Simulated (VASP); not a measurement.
# AlN (P6_3mc) in VASP: single point with LDA

Aim: the single point of AlN with LDA.

All numbers are computed with VASP 6.6.1; they aren't measurements. Logs are shortened: lines on timing, memory, paths and dates and some standing lists are left out, and cuts for length are marked.

## (1) The cell of the first run

It takes space group P6_3mc (No. 186, hexagonal). Conventional cell: a = 3.114 Å, b = 3.114 Å, c = 4.984 Å, α = 90.00°, β = 90.00°, γ = 120.00°. Al (site symmetry 3m) has 4 N at 1.89 to 1.90 Å within 2.5 Å. Within 2.5 Å of N (site symmetry 3m) lie 4 Al at 1.89 to 1.90 Å.

## (2) Single point, LDA

Input file INCAR:

```
SYSTEM = AlN
  ALGO = Normal
  EDIFF = 1E-6
  ENCUT = 520
  GGA = CA
  ISIF = 2
  ISMEAR = 0
  LASPH = .TRUE.
  LCHARG = .TRUE.
  LELF = .TRUE.
  LREAL = .FALSE.
  LVHAR = .TRUE.
  LWAVE = .FALSE.
  NBANDS = 16
  NELM = 100
  PREC = Accurate
  SIGMA = 0.02
```

Input file KPOINTS:

```
k-points
0
G
  9 9 6
  0 0 0
```

Input file POSCAR:

```
AlN
1.0
    3.1137832728      0.0000000029      0.0000000000
   -1.5568916389      2.6966154147      0.0000000000
    0.0000000000      0.0000000000      4.9835883024
Al N
2 2
Direct
    0.3333333333      0.6666666667     -0.0034913258
    0.6666666667      0.3333333333      0.4965086742
    0.3333333333      0.6666666667      0.3784913258
    0.6666666667      0.3333333333      0.8784913258
```

Potentials or basis: VASP PAW LDA potentials, release 64 (Al, N).

Run with:

```sh
$ cat potpaw_LDA.64/Al/POTCAR potpaw_LDA.64/N/POTCAR > POTCAR
$ mpirun -np 1 vasp_std > vasp.out
```

OUTCAR:

```text
SYSTEM = AlN
   EDIFF = 1E-6
   ENCUT = 520
   GGA = CA
   ISIF = 2
   ISMEAR = 0
   LASPH = .TRUE.
   LREAL = .FALSE.
   NELM = 100
   PREC = Accurate

 ion  position               nearest neighbor table
   1  0.333  0.667  0.997-   4 1.89   4 1.89   4 1.89   3 1.90   2 3.07   2 3.07   2 3.07   2 3.07
                             2 3.07   2 3.07
   2  0.667  0.333  0.497-   3 1.89   3 1.89   3 1.89   4 1.90   1 3.07   1 3.07   1 3.07   1 3.07
                             1 3.07   1 3.07
   3  0.333  0.667  0.378-   2 1.89   2 1.89   2 1.89   1 1.90
   4  0.667  0.333  0.878-   1 1.89   1 1.89   1 1.89   2 1.90

  LATTYP: Found a hexagonal cell.
 ALAT       =     3.1137832728
 C/A-ratio  =     1.6004929906

  Lattice vectors:

 A1 = (   3.1137832728,   0.0000000029,   0.0000000000)
 A2 = (  -1.5568916389,   2.6966154147,   0.0000000000)
 A3 = (   0.0000000000,   0.0000000000,   4.9835883024)

Analysis of symmetry for initial positions (statically):
=====================================================================
 Subroutine PRICEL returns:
 Original cell was already a primitive cell.

 Routine SETGRP: Setting up the symmetry group for a
 hexagonal supercell.

 Subroutine GETGRP returns: Found 12 space group operations
 (whereof  6 operations were pure point group operations)
 out of a pool of 24 trial point group operations.

The static configuration has the point symmetry C_3v.
 The point group associated with its full space group is C_6v.

Analysis of symmetry for dynamics (positions and initial velocities):
=====================================================================
 Subroutine PRICEL returns:
 Original cell was already a primitive cell.

 Routine SETGRP: Setting up the symmetry group for a
 hexagonal supercell.

 Subroutine GETGRP returns: Found 12 space group operations
 (whereof  6 operations were pure point group operations)
 out of a pool of 24 trial point group operations.

The dynamic configuration has the point symmetry C_3v.
 The point group associated with its full space group is C_6v.

 Subroutine INISYM returns: Found 12 space group operations
 (whereof  6 operations are pure point group operations),
 and found     1 'primitive' translations

----------------------------------------------------------------------------------------

                                     Primitive cell

  volume of cell :      41.8456

  direct lattice vectors                    reciprocal lattice vectors
     3.113783273  0.000000003  0.000000000     0.321152730  0.185417616  0.000000000
    -1.556891639  2.696615415  0.000000000    -0.000000000  0.370835231  0.000000000
     0.000000000  0.000000000  4.983588302     0.000000000  0.000000000  0.200658630

  length of vectors
     3.113783273  3.113783273  4.983588302     0.370835231  0.370835231  0.200658630

  position of ions in fractional coordinates (direct lattice)
     0.333333333  0.666666667  0.996508674
     0.666666667  0.333333333  0.496508674
     0.333333333  0.666666667  0.378491326
     0.666666667  0.333333333  0.878491326

  ion indices of the primitive-cell ions
   primitive index   ion index
                 1           1
                 2           2
                 3           3
                 4           4

----------------------------------------------------------------------------------------

 KPOINTS: k-points

Automatic generation of k-mesh.
 Grid dimensions read from file:
 generate k-points for:    9    9    6

 Generating k-lattice:

  Cartesian coordinates                     Fractional coordinates (reciprocal lattice)
     0.035683637  0.020601957  0.000000000     0.111111111  0.000000000  0.000000000
    -0.000000000  0.041203915  0.000000000    -0.000000000  0.111111111  0.000000000
     0.000000000  0.000000000  0.033443105     0.000000000  0.000000000  0.166666667

  Length of vectors
     0.041203915  0.041203915  0.033443105

  Shift w.r.t. Gamma in fractional coordinates (k-lattice)
     0.000000000  0.000000000  0.000000000

 Subroutine IBZKPT returns following result:
 ===========================================

 Found     48 irreducible k-points:

 Following reciprocal coordinates:
            Coordinates               Weight
  0.000000  0.000000  0.000000      1.000000
  0.111111  0.000000  0.000000      6.000000
  0.222222  0.000000  0.000000      6.000000
  0.333333  0.000000  0.000000      6.000000
  0.444444  0.000000  0.000000      6.000000
  0.111111  0.111111  0.000000      6.000000
[... 16 lines left out ...]
  0.333333  0.222222  0.166667     24.000000
  0.333333  0.333333  0.166667      4.000000
 [... further k-points ...]
   k-points           NKPTS =     48   k-points in BZ     NKDIM =     48   number of bands    NBANDS=     16
   number of dos      NEDOS =    301   number of ions     NIONS =      4
   total plane-waves  NPLWV =  23040
   dimension x,y,z NGX =    24 NGY =   24 NGZ =   40
   dimension x,y,z NGXF=    48 NGYF=   48 NGZF=   80
   ions per type =               2   2
   NGX,Y,Z   is equivalent  to a cutoff of  12.81, 12.81, 13.34 a.u.
   NGXF,Y,Z  is equivalent  to a cutoff of  25.63, 25.63, 26.69 a.u.
 SYSTEM =  AlN
   PREC   = accura    normal or accurate (medium, high low for compatibility)
   ISTART =      0    job   : 0-new  1-cont  2-samecut
   ICHARG =      2    charge: 1-file 2-atom 10-const
   ISPIN  =      1    spin polarized calculation?
   LNONCOLLINEAR =      F non collinear calculations
   LSORBIT =      F    spin-orbit coupling
   LASPH  =      T    aspherical Exc in radial PAW
   ENCUT  =  520.0 eV  38.22 Ry    6.18 a.u.   5.79  5.79  9.27*2*pi/ulx,y,z
   NELM   =    100;   NELMIN=  2; NELMDL= -5     # of ELM steps
   EDIFF  = 0.1E-05   stopping-criterion for ELM
   LREAL  =      F    real-space projection
   EDIFFG = 0.1E-04   stopping-criterion for IOM
   NSW    =      0    number of steps for IOM
   IBRION =     -1    ionic relax: 0-MD 1-quasi-New 2-CG
   NFREE  =      0    steps in history (QN), initial steepest desc. (CG)
   ISIF   =      2    stress and relaxation
   ISYM   =      2    0-nonsym 1-usesym 2-fastsym
   POTIM  = 0.5000    time-step for ionic-motion
   TEBEG  =    0.0;   TEEND  =   0.0 temperature during run
   PSTRESS=    0.0 pullay stress
   NELECT =      16.0000    total number of electrons
   NUPDOWN=      -1.0000    fix difference up-down
   EMIN   =  10.00;   EMAX   =-10.00  energy-range for DOS
   EFERMI =   0.00;   METHOD = LEGACY
   ISMEAR =     0;   SIGMA  =   0.02  broadening in eV -4-tet -1-fermi 0-gaus
   EFERMI_NEDOS =   21; number of points for ismear=-14 and -15
   IALGO  =     38    algorithm
   IMIX   =      4    mixing-type and parameters
     AMIX     =   0.40;   BMIX     =  1.00
     AMIX_MAG =   1.60;   BMIX_MAG =  1.00
  volume/ion in A,a.u.               =      10.46        70.60
  Fermi-wavevector in a.u.,A,eV,Ry     =   1.188224  2.245418 19.209742  1.411876
  Thomas-Fermi vector in A             =   2.324358
   LORBIT       =      0    0 simple, 1 ext, 2 COOP (PROOUT), +10 PAW based schemes
   GGA     = CA    functional components
   LHFCALC =     F    Hartree Fock is set to
   AEXX    =    0.0000 exact exchange contribution
   IVDW    =     0    specifies the selected vdW correction
   LEPSILON=     F    determine dielectric tensor
   LRPA    =     F    only Hartree local field effects (RPA)
 non-spin polarized calculation
 Gauss-broadening in eV      SIGMA  =   0.02
  energy-cutoff  :      520.00
  volume of cell :       41.85
 maximum number of plane-waves:      1152
 NGX is ok and might be reduce to    24
   NGX = 11   NGY = 11   NGZ = 19

 number of electron      16.0000001 magnetization

 Free energy of the ion-electron system (eV)
  ---------------------------------------------------
  ext. energy  EPLUGINS =         0.00000000
  ---------------------------------------------------
  free energy    TOTEN  =       -32.82973421 eV

  energy without entropy =      -32.82973421  energy(sigma->0) =      -32.82973421

 E-fermi :   6.0387     XC(G=0): -11.2373

 val. band max:        5.8786898814   @ k =   0.0000   0.0000   0.0000
 cond. band min:      10.0861490605   @ k =   0.0000   0.0000   0.0000
 fundamental gap:      4.2074591791
 Fermi energy:         6.0386586737

 k-point     1 :       0.0000    0.0000    0.0000
  band No.  band energies     occupation
      1      -9.1460      2.00000
      2      -6.9295      2.00000
      3      -0.1647      2.00000
      4       5.0001      2.00000
      5       5.0001      2.00000
      6       5.6561      2.00000
[... 8 lines left out ...]
     15      18.7705      0.00000
     16      18.7705      0.00000

 k-point     2 :       0.1111    0.0000    0.0000
  band No.  band energies     occupation
      1      -8.9864      2.00000
      2      -6.8388      2.00000
      3       0.0224      2.00000
      4       4.2905      2.00000
      5       4.8003      2.00000
      6       4.9840      2.00000
[... 8 lines left out ...]
     15      18.6473      0.00000
     16      18.8042      0.00000

 k-point     3 :       0.2222    0.0000    0.0000
  band No.  band energies     occupation
      1      -8.5321      2.00000
      2      -6.6109      2.00000
      3       0.5661      2.00000
      4       2.7823      2.00000
      5       3.7272      2.00000
      6       4.3904      2.00000
[... 8 lines left out ...]
     15      17.8164      0.00000
     16      18.6015      0.00000

 k-point     4 :       0.3333    0.0000    0.0000
  band No.  band energies     occupation
      1      -7.8737      2.00000
      2      -6.3899      2.00000
      3       1.3304      2.00000
      4       1.4125      2.00000
      5       2.5374      2.00000
      6       4.0098      2.00000
[... 8 lines left out ...]
     15      17.7565      0.00000
     16      20.0246      0.00000
[... 324 lines left out ...]
 k-point    22 :       0.2222    0.2222    0.1667
  band No.  band energies     occupation
      1      -7.4531      2.00000
      2      -6.4046      2.00000
      3       1.2384      2.00000
      4       1.4983      2.00000
      5       2.7581      2.00000
      6       3.1867      2.00000
[... 8 lines left out ...]
     15      17.9051      0.00000
     16      20.5980      0.00000

 k-point    23 :       0.3333    0.2222    0.1667
  band No.  band energies     occupation
      1      -6.9119      2.00000
      2      -6.3953      2.00000
      3       0.8328      2.00000
      4       1.5197      2.00000
      5       2.3344      2.00000
      6       3.3620      2.00000
[... 8 lines left out ...]
     15      18.4502      0.00000
     16      20.4508      0.00000

 k-point    24 :       0.3333    0.3333    0.1667
  band No.  band energies     occupation
      1      -6.5551      2.00000
      2      -6.5551      2.00000
      3       1.1216      2.00000
      4       1.6623      2.00000
      5       1.6623      2.00000
      6       3.1532      2.00000
[... 8 lines left out ...]
     15      18.7466      0.00000
     16      20.7076      0.00000

 [... further k-points ...]

------------------------ aborting loop because EDIFF is reached ----------------------------------------

  FORCE on cell =-STRESS in cart. coord.  units (eV):
  Direction    XX          YY          ZZ          XY          YZ          ZX
  --------------------------------------------------------------------------------------
  -------------------------------------------------------------------------------------
  Total       -1.1643724     -1.1643724     -1.0848855     -0.0000000      0.0000000      0.0000000
  in kB      -44.5813205    -44.5813205    -41.5379388     -0.0000000      0.0000000      0.0000000
  external PRESSURE =     -43.5668599 kB  Pullay stress =       0.0000000 kB

 VOLUME and BASIS-vectors are now :
 -----------------------------------------------------------------------------
  energy-cutoff  :      520.00
  volume of cell :       41.85
      direct lattice vectors                 reciprocal lattice vectors
     3.113783273  0.000000003  0.000000000     0.321152730  0.185417616  0.000000000
    -1.556891639  2.696615415  0.000000000    -0.000000000  0.370835231  0.000000000
     0.000000000  0.000000000  4.983588302     0.000000000  0.000000000  0.200658630

 POSITION                                       TOTAL-FORCE (eV/Angst)
 -----------------------------------------------------------------------------------
     -0.00000      1.79774      4.96619        -0.000000      0.000000      0.010356
      1.55689      0.89887      2.47439         0.000000      0.000000      0.010356
     -0.00000      1.79774      1.88624         0.000000     -0.000000     -0.010356
      1.55689      0.89887      4.37804        -0.000000      0.000000     -0.010356
 -----------------------------------------------------------------------------------
    total drift:                               -0.000000      0.000000      0.000364

  FREE ENERGIE OF THE ION-ELECTRON SYSTEM (eV)
  ---------------------------------------------------
  free  energy   TOTEN  =       -32.8297342134 eV

  energy  without entropy=      -32.8297342134  energy(sigma->0) =      -32.82973421
```

Wall time 20 s (1 thread of Intel Xeon 8259CL, shared host); peak memory 0.15 GiB.

What came out:

| Item | Value |
| --- | --- |
| Free energy | -32.8297 eV |
| Pressure | -4.4 GPa |
| Largest force | 0.010 eV/Å |
| Band gap on the k mesh | 4.21 eV |

Forces in eV/Å, atoms in the order of the input:
```
Al   0.000  0.000  0.010
Al   0.000  0.000  0.010
N    0.000  0.000 -0.010
N    0.000  0.000 -0.010
```

Caveat: the cell stands under tension; an odd mesh through Γ misses points on the zone boundary, where band edges can lie.
